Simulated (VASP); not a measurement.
# LaF2 (R3m) in VASP: single point with PBE

Aim: the single point of LaF2 with PBE.

Program: VASP 6.6.1. These are calculated values, not measurements. Logs are shortened: lines on timing, memory, paths and dates and some standing lists are left out, and cuts for length are marked.

### 1 The cell of the first run

It takes space group R3m (No. 160, trigonal). The conventional cell has a = 3.550 Å, b = 3.550 Å, c = 16.606 Å, α = 90.00°, β = 90.00°, γ = 120.00°. Within 2.9 Å of La (site symmetry 3m) lie 3 F at 2.23 Å. F (site symmetry 3m) has 1 F at 1.69 Å within 2.2 Å. Within 2.2 Å of F (site symmetry 3m) lie 1 F at 1.69 Å.

### 2 Single point, PBE

The input, INCAR:

```
PREC = Accurate
ENCUT = 520
EDIFF = 1E-6
ISMEAR = 0
SIGMA = 0.1
LREAL = False
LASPH = True
NELM = 100
ALGO = Normal
ISIF = 2
LWAVE = False
LCHARG = False
GGA = PE
NBANDS = 20
```

The input, KPOINTS:

```
regular mesh
0
Gamma
  6 6 6
```

The input, POSCAR:

```
LaF2
1.0
    1.7747938700      1.0246777200      5.5353497600
   -1.7747938700      1.0246777200      5.5353497600
    0.0000000000     -2.0493554400      5.5353497600
La F
1 2
Direct
    0.1538208900      0.1538208900      0.1538208900
    0.6666858100      0.6666858100      0.6666858100
    0.7681699700      0.7681699700      0.7681699700
```

Potentials or basis: VASP PAW PBE potentials, release 64 (La, F).

Command:

```sh
cat potpaw_PBE.64/La/POTCAR potpaw_PBE.64/F/POTCAR > POTCAR
mpirun -np 1 vasp_std > vasp.out
```

OUTCAR:

```text
PREC = Accurate
   ENCUT = 520
   EDIFF = 1E-6
   ISMEAR = 0
   LREAL = False
   LASPH = True
   NELM = 100
   ISIF = 2
   GGA = PE

 ion  position               nearest neighbor table
   1  0.154  0.154  0.154-   3 2.23   3 2.23   3 2.23
   2  0.667  0.667  0.667-   3 1.69
   3  0.768  0.768  0.768-   2 1.69   1 2.23   1 2.23   1 2.23

  LATTYP: Found a trigonal (rhomboedric) cell.
 ALAT       =     5.9025379860
 COS(alpha) =     0.8191792546

  Lattice vectors:

 A1 = (   1.7747938700,   1.0246777200,   5.5353497600)
 A2 = (  -1.7747938700,   1.0246777200,   5.5353497600)
 A3 = (   0.0000000000,  -2.0493554400,   5.5353497600)

Analysis of symmetry for initial positions (statically):
=====================================================================
 Subroutine PRICEL returns:
 Original cell was already a primitive cell.

 Routine SETGRP: Setting up the symmetry group for a
 trigonal (rhombohedral) supercell.

 Subroutine GETGRP returns: Found  6 space group operations
 (whereof  6 operations were pure point group operations)
 out of a pool of 12 trial point group operations.

The static configuration has the point symmetry C_3v.

Analysis of symmetry for dynamics (positions and initial velocities):
=====================================================================
 Subroutine PRICEL returns:
 Original cell was already a primitive cell.

 Routine SETGRP: Setting up the symmetry group for a
 trigonal (rhombohedral) supercell.

 Subroutine GETGRP returns: Found  6 space group operations
 (whereof  6 operations were pure point group operations)
 out of a pool of 12 trial point group operations.

The dynamic configuration has the point symmetry C_3v.

 Subroutine INISYM returns: Found  6 space group operations
 (whereof  6 operations are pure point group operations),
 and found     1 'primitive' translations

----------------------------------------------------------------------------------------

                                     Primitive cell

  volume of cell :      60.3992

  direct lattice vectors                    reciprocal lattice vectors
     1.774793870  1.024677720  5.535349760     0.281722857  0.162652767  0.060219019
    -1.774793870  1.024677720  5.535349760    -0.281722857  0.162652767  0.060219019
     0.000000000 -2.049355440  5.535349760     0.000000000 -0.325305534  0.060219019

  length of vectors
     5.902537986  5.902537986  5.902537987     0.330832316  0.330832316  0.330832316

  position of ions in fractional coordinates (direct lattice)
     0.153820890  0.153820890  0.153820890
     0.666685810  0.666685810  0.666685810
     0.768169970  0.768169970  0.768169970

  ion indices of the primitive-cell ions
   primitive index   ion index
                 1           1
                 2           2
                 3           3

----------------------------------------------------------------------------------------

 KPOINTS: regular mesh

Automatic generation of k-mesh.
 Grid dimensions read from file:
 generate k-points for:    6    6    6

 Generating k-lattice:

  Cartesian coordinates                     Fractional coordinates (reciprocal lattice)
     0.046953810  0.027108795  0.010036503     0.166666667 -0.000000000  0.000000000
    -0.046953810  0.027108795  0.010036503    -0.000000000  0.166666667  0.000000000
     0.000000000 -0.054217589  0.010036503     0.000000000  0.000000000  0.166666667

  Length of vectors
     0.055138719  0.055138719  0.055138719

  Shift w.r.t. Gamma in fractional coordinates (k-lattice)
     0.000000000  0.000000000  0.000000000

 Subroutine IBZKPT returns following result:
 ===========================================

 Found     32 irreducible k-points:

 Following reciprocal coordinates:
            Coordinates               Weight
  0.000000  0.000000  0.000000      1.000000
  0.166667  0.000000  0.000000      6.000000
  0.333333  0.000000  0.000000      6.000000
  0.500000  0.000000  0.000000      3.000000
  0.166667  0.166667  0.000000      6.000000
  0.333333  0.166667  0.000000     12.000000
[... 16 lines left out ...]
  0.500000  0.500000  0.166667      6.000000
 -0.333333  0.500000  0.166667     12.000000
 [... further k-points ...]
   k-points           NKPTS =     32   k-points in BZ     NKDIM =     32   number of bands    NBANDS=     20
   number of dos      NEDOS =    301   number of ions     NIONS =      3
   total plane-waves  NPLWV = 110592
   dimension x,y,z NGX =    48 NGY =   48 NGZ =   48
   dimension x,y,z NGXF=    96 NGYF=   96 NGZF=   96
   ions per type =               1   2
   NGX,Y,Z   is equivalent  to a cutoff of  13.52, 13.52, 13.52 a.u.
   NGXF,Y,Z  is equivalent  to a cutoff of  27.04, 27.04, 27.04 a.u.
 SYSTEM =  unknown system
   PREC   = accura    normal or accurate (medium, high low for compatibility)
   ISTART =      0    job   : 0-new  1-cont  2-samecut
   ICHARG =      2    charge: 1-file 2-atom 10-const
   ISPIN  =      1    spin polarized calculation?
   LNONCOLLINEAR =      F non collinear calculations
   LSORBIT =      F    spin-orbit coupling
   LASPH  =      T    aspherical Exc in radial PAW
   ENCUT  =  520.0 eV  38.22 Ry    6.18 a.u.  10.97 10.97 10.97*2*pi/ulx,y,z
   NELM   =    100;   NELMIN=  2; NELMDL= -5     # of ELM steps
   EDIFF  = 0.1E-05   stopping-criterion for ELM
   LREAL  =      F    real-space projection
   EDIFFG = 0.1E-04   stopping-criterion for IOM
   NSW    =      0    number of steps for IOM
   IBRION =     -1    ionic relax: 0-MD 1-quasi-New 2-CG
   NFREE  =      0    steps in history (QN), initial steepest desc. (CG)
   ISIF   =      2    stress and relaxation
   ISYM   =      2    0-nonsym 1-usesym 2-fastsym
   POTIM  = 0.5000    time-step for ionic-motion
   TEBEG  =    0.0;   TEEND  =   0.0 temperature during run
   PSTRESS=    0.0 pullay stress
   NELECT =      25.0000    total number of electrons
   NUPDOWN=      -1.0000    fix difference up-down
   EMIN   =  10.00;   EMAX   =-10.00  energy-range for DOS
   EFERMI =   0.00;   METHOD = LEGACY
   ISMEAR =     0;   SIGMA  =   0.10  broadening in eV -4-tet -1-fermi 0-gaus
   EFERMI_NEDOS =   21; number of points for ismear=-14 and -15
   IALGO  =     38    algorithm
   IMIX   =      4    mixing-type and parameters
     AMIX     =   0.40;   BMIX     =  1.00
     AMIX_MAG =   1.60;   BMIX_MAG =  1.00
  volume/ion in A,a.u.               =      20.13       135.86
  Fermi-wavevector in a.u.,A,eV,Ry     =   1.220050  2.305560 20.252574  1.488522
  Thomas-Fermi vector in A             =   2.355281
   LORBIT       =      0    0 simple, 1 ext, 2 COOP (PROOUT), +10 PAW based schemes
   GGA     = PE    functional components
   LHFCALC =     F    Hartree Fock is set to
   AEXX    =    0.0000 exact exchange contribution
   IVDW    =     0    specifies the selected vdW correction
   LEPSILON=     F    determine dielectric tensor
   LRPA    =     F    only Hartree local field effects (RPA)
 non-spin polarized calculation
 Gauss-broadening in eV      SIGMA  =   0.10
  energy-cutoff  :      520.00
  volume of cell :       60.40
 maximum number of plane-waves:      1646
 NGX is ok and might be reduce to    48
   NGX = 21   NGY = 21   NGZ = 21

 number of electron      25.0000001 magnetization

 Free energy of the ion-electron system (eV)
  ---------------------------------------------------
  ext. energy  EPLUGINS =         0.00000000
  ---------------------------------------------------
  free energy    TOTEN  =       -12.97956805 eV

  energy without entropy =      -12.95043032  energy(sigma->0) =      -12.96499919

 E-fermi :   5.4578     XC(G=0):  -8.8039

 val. band max:        5.4358745910   @ k =   0.3333   0.0000   0.0000
 cond. band min:       5.4716386964   @ k =  -0.3333   0.5000   0.1667
 fundamental gap:      0.0357641054
 Fermi energy:         5.4578329616

 k-point     1 :       0.0000    0.0000    0.0000
  band No.  band energies     occupation
      1     -28.5018      2.00000
      2     -21.6630      2.00000
      3     -16.3478      2.00000
      4     -11.5348      2.00000
      5     -11.4140      2.00000
      6     -11.4140      2.00000
[... 12 lines left out ...]
     19       7.4549      0.00000
     20       7.8409      0.00000

 k-point     2 :       0.1667    0.0000    0.0000
  band No.  band energies     occupation
      1     -28.3774      2.00000
      2     -21.8469      2.00000
      3     -16.3527      2.00000
      4     -11.9992      2.00000
      5     -11.5763      2.00000
      6     -11.1614      2.00000
[... 12 lines left out ...]
     19       7.5124      0.00000
     20       7.6945      0.00000

 k-point     3 :       0.3333    0.0000    0.0000
  band No.  band energies     occupation
      1     -28.1042      2.00000
      2     -22.2494      2.00000
      3     -16.3632      2.00000
      4     -12.2571      2.00000
      5     -11.8737      2.00000
      6     -11.3323      2.00000
[... 12 lines left out ...]
     19       7.5580      0.00000
     20       7.6048      0.00000

 k-point     4 :       0.5000    0.0000    0.0000
  band No.  band energies     occupation
      1     -27.9522      2.00000
      2     -22.4703      2.00000
      3     -16.3681      2.00000
      4     -12.2555      2.00000
      5     -12.0112      2.00000
      6     -11.5413      2.00000
[... 12 lines left out ...]
     19       7.4957      0.00000
     20       7.5908      0.00000

 k-point     5 :       0.1667    0.1667    0.0000
  band No.  band energies     occupation
      1     -28.3774      2.00000
      2     -21.8473      2.00000
      3     -16.3528      2.00000
      4     -11.9976      2.00000
      5     -11.5766      2.00000
      6     -11.1607      2.00000
[... 12 lines left out ...]
     19       7.4921      0.00000
     20       7.6915      0.00000

 k-point     6 :       0.3333    0.1667    0.0000
  band No.  band energies     occupation
      1     -28.1763      2.00000
      2     -22.1420      2.00000
      3     -16.3626      2.00000
      4     -12.1977      2.00000
      5     -11.9622      2.00000
      6     -11.1146      2.00000
[... 12 lines left out ...]
     19       7.5239      0.00000
     20       7.6574      0.00000

 k-point     7 :       0.5000    0.1667    0.0000
  band No.  band energies     occupation
      1     -27.9536      2.00000
      2     -22.4611      2.00000
      3     -16.3694      2.00000
      4     -12.5557      2.00000
      5     -11.9593      2.00000
      6     -11.2807      2.00000
[... 12 lines left out ...]
     19       7.5002      0.00000
     20       7.6399      0.00000
[... 277 lines left out ...]
 k-point    20 :       0.5000    0.3333    0.1667
  band No.  band energies     occupation
      1     -28.1760      2.00000
      2     -22.1433      2.00000
      3     -16.3644      2.00000
      4     -12.1843      2.00000
      5     -11.9625      2.00000
      6     -11.1210      2.00000
[... 12 lines left out ...]
     19       7.5107      0.00000
     20       7.6504      0.00000

 k-point    21 :      -0.3333    0.3333    0.1667
  band No.  band energies     occupation
      1     -27.9535      2.00000
      2     -22.4608      2.00000
      3     -16.3751      2.00000
      4     -12.5500      2.00000
      5     -11.9586      2.00000
      6     -11.2770      2.00000
[... 12 lines left out ...]
     19       7.4986      0.00000
     20       7.6342      0.00000

 k-point    22 :      -0.1667    0.3333    0.1667
  band No.  band energies     occupation
      1     -27.9537      2.00000
      2     -22.4601      2.00000
      3     -16.3736      2.00000
      4     -12.5534      2.00000
      5     -11.9669      2.00000
      6     -11.2682      2.00000
[... 12 lines left out ...]
     19       7.5109      0.00000
     20       7.6377      0.00000

 k-point    23 :       0.5000    0.5000    0.1667
  band No.  band energies     occupation
      1     -28.1039      2.00000
      2     -22.2495      2.00000
      3     -16.3753      2.00000
      4     -12.2366      2.00000
      5     -11.8747      2.00000
      6     -11.3273      2.00000
[... 12 lines left out ...]
     19       7.5336      0.00000
     20       7.5986      0.00000

 k-point    24 :      -0.3333    0.5000    0.1667
  band No.  band energies     occupation
      1     -27.9535      2.00000
      2     -22.4602      2.00000
      3     -16.3801      2.00000
      4     -12.5460      2.00000
      5     -11.9621      2.00000
      6     -11.2687      2.00000
[... 12 lines left out ...]
     19       7.5017      0.00000
     20       7.6300      0.00000

 [... further k-points ...]

------------------------ aborting loop because EDIFF is reached ----------------------------------------

  FORCE on cell =-STRESS in cart. coord.  units (eV):
  Direction    XX          YY          ZZ          XY          YZ          ZX
  --------------------------------------------------------------------------------------
  -------------------------------------------------------------------------------------
  Total        6.8391908      6.8391908     10.2027884      0.0000000      0.0000000      0.0000000
  in kB      181.4194189    181.4194194    270.6437047      0.0000000      0.0000000      0.0000000
  external PRESSURE =     211.1608476 kB  Pullay stress =       0.0000000 kB

 VOLUME and BASIS-vectors are now :
 -----------------------------------------------------------------------------
  energy-cutoff  :      520.00
  volume of cell :       60.40
      direct lattice vectors                 reciprocal lattice vectors
     1.774793870  1.024677720  5.535349760     0.281722857  0.162652767  0.060219019
    -1.774793870  1.024677720  5.535349760    -0.281722857  0.162652767  0.060219019
     0.000000000 -2.049355440  5.535349760     0.000000000 -0.325305534  0.060219019

 POSITION                                       TOTAL-FORCE (eV/Angst)
 -----------------------------------------------------------------------------------
      0.00000      0.00000      2.55436         0.000000     -0.000000      2.531515
      0.00000      0.00000     11.07102         0.000000     -0.000000     -9.410139
      0.00000      0.00000     12.75627         0.000000      0.000000      6.878623
 -----------------------------------------------------------------------------------
    total drift:                                0.000000      0.000000      0.000135

  FREE ENERGIE OF THE ION-ELECTRON SYSTEM (eV)
  ---------------------------------------------------
  free  energy   TOTEN  =       -12.9795680508 eV

  energy  without entropy=      -12.9504303231  energy(sigma->0) =      -12.96499919
```

It took 2.1 min on 1 thread of AMD EPYC 7R13 (Zen 3), shared host; peak memory 0.32 GiB.

What came out:

* Free energy: -12.9796 eV
* Pressure: 21.1 GPa
* Largest force: 9.410 eV/Å

Forces in eV/Å, atoms in the order of the input:
```
La   0.000  0.000  2.532
F    0.000  0.000 -9.410
F    0.000  0.000  6.879
```

Caveat: spin-orbit coupling is left out, which moves the levels of the heavy elements; an odd number of electrons without spin polarisation forces a metal; a magnetic or distorted state may lie lower.
